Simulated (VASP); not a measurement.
BN, 2 atoms in the cell. Symmetry: R3m, No. 160, trigonal system. Conventional cell: a = 2.557 Å, b = 2.557 Å, c = 6.190 Å, α = 90.00°, β = 90.00°, γ = 120.00°. Within 2.1 Å of B (site symmetry 3m) lie 4 N at 1.55 to 1.56 Å. Within 2.1 Å of N (site symmetry 3m) lie 4 B at 1.55 to 1.56 Å.  This cell differs from its parent crystal: strained cell.

| Property | Result |
| --- | --- |
| Program | VASP 6.6.1 |
| Task | relaxation of the atoms |
| Functional | LDA |
| Potentials or basis | VASP PAW LDA potentials, release 64 (B, N) |
| Cutoff | 520 eV |
| k mesh | 9 × 9 × 9 |
| Occupations | gaussian, width 0.02 eV |
| Spin | no spin polarisation |
| Dipole correction | no |
| Further INCAR settings | ALGO = Normal; EDIFF = 1e-07; IBRION = 2; EDIFFG = -0.002; NSW = 60 |

Potentials or basis: VASP PAW LDA potentials, release 64 (B, N).

Run with:

```sh
$ cat potpaw_LDA.64/B/POTCAR potpaw_LDA.64/N/POTCAR > POTCAR
$ mpirun -np 1 vasp_std > vasp.out
```

Hardware: 1 thread of Intel Xeon 8481C, with other jobs on the host.

**Question.** How long does it take, and how much memory?

**Answer.** Wall time 14 s on 1 thread of Intel Xeon 8481C (shared host), peak memory 0.12 GiB. Counts: scf iterations 20, k points 85, ion steps 3.
